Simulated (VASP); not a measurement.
Set up this calculation in VASP 6.6.1, as the native input.

| Item | Value |
| --- | --- |
| Task | relaxation of cell and atoms |
| Functional | PBE |
| Potentials or basis | VASP PAW PBE potentials, release 64 (Sc_sv, Si) |
| Cutoff | 500 eV |
| k mesh | 12 × 12 × 14 |
| Occupations | gaussian, width 0.1 eV |
| Spin | no spin polarisation |
| Dipole correction | no |
| Further INCAR settings | ALGO = Normal; EDIFF = 1e-07; IBRION = 2; EDIFFG = -0.01; NSW = 100; ISIF = 3 |

The structure of ScSi2 lies in POSCAR:

```
ScSi2
1.0
    4.0358943582      0.0000000000      0.0000000000
   -2.0179471791      3.4951870412      0.0000000000
    0.0000000000      0.0000000000      3.6029219115
Sc Si
1 2
Direct
    0.0000000000      0.0000000000      0.0000000000
    0.3333333333      0.6666666667      0.5000000000
    0.6666666667      0.3333333333      0.5000000000
```

The input as run:

INCAR

```
SYSTEM = ScSi2
ALGO     = Normal         ! electronic algorithm
EDIFF    = 1E-7           ! SCF threshold, eV
EDIFFG   = -0.01          ! ionic threshold
ENCUT    = 500            ! plane-wave cutoff, eV
GGA      = PE             ! functional
GGA_COMPAT= .FALSE.      
IBRION   = 2              ! ionic algorithm
ISIF     = 3              ! what is computed and relaxed
ISMEAR   = 0              ! smearing method
LASPH    = .TRUE.         ! aspherical terms in the spheres
LCHARG   = .FALSE.        ! write CHGCAR
LREAL    = .FALSE.        ! projectors in reciprocal space
LWAVE    = .FALSE.        ! write WAVECAR
NELM     = 120            ! most SCF steps
NELMIN   = 4            
NSW      = 100            ! ionic steps
PREC     = Accurate       ! precision mode
SIGMA    = 0.1            ! smearing width, eV
```

KPOINTS

```
k-points
0
G
  12 12 14
  0 0 0
```

Potentials or basis: VASP PAW PBE potentials, release 64 (Sc_sv, Si).

Command:

```sh
$ cat potpaw_PBE.64/Sc_sv/POTCAR potpaw_PBE.64/Si/POTCAR > POTCAR
$ mpirun -np 1 vasp_std > vasp.out
```

Results of the run:

* Relaxed volume: 16.97 Å³/atom
* Relaxed cell: a = 4.038 Å, b = 4.038 Å, c = 3.605 Å, α = 90.00°, β = 90.00°, γ = 120.00°
* Space group after relaxing (to 0.1 Å): P6/mmm (No. 191)
* Energy gained by relaxing: 0.0 meV/atom
* Ionic steps: 3
* Pressure after relaxing: 0.0 GPa
* Band gap on the k mesh: zero (an odd number of electrons rules out a gap without spin polarisation)

Caveat: an odd number of electrons without spin polarisation forces a metal; a magnetic or distorted state may lie lower.

It took 5.3 min on 1 thread of Intel Xeon 8259CL, on a shared host, peak memory 0.25 GiB.
